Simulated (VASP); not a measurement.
Pt3Rh, 4 atoms in the cell. The typed cell holds 4 atoms: a = 3.874 Å, b = 4.044 Å, c = 3.773 Å, α = 88.79°, β = 91.75°, γ = 90.70°. 

* Program: VASP 6.6.1
* Task: single point
* Functional: r2SCAN
* Potentials or basis: VASP PAW PBE potentials, release 64 (Rh_pv, Pt)
* Cutoff: 520 eV
* k mesh: 4 × 4 × 4
* Occupations: fermi-dirac, width 0.05 eV
* Spin: no spin polarisation
* Dipole correction: no
* Further INCAR settings: ALGO = Normal; EDIFF = 1e-07; NBANDS = 30

Potentials or basis: VASP PAW PBE potentials, release 64 (Rh_pv, Pt).

The run is started by

```console
$ cat potpaw_PBE.64/Rh_pv/POTCAR potpaw_PBE.64/Pt/POTCAR > POTCAR
$ cp INCAR.step1 INCAR
$ mpirun -np 1 vasp_std > vasp.out
$ cp INCAR.step2 INCAR
$ mpirun -np 1 vasp_std > vasp.out
```

Hardware: 1 thread of Intel(R) Xeon(R) 6975P-C (Granite Rapids) (shared host).

**Question.** How long does it take, and how much memory?

**Answer.** It took 120 s on 1 thread of Intel(R) Xeon(R) 6975P-C (Granite Rapids), with other jobs on the host, peak memory 0.21 GiB. Counts: k points 36.
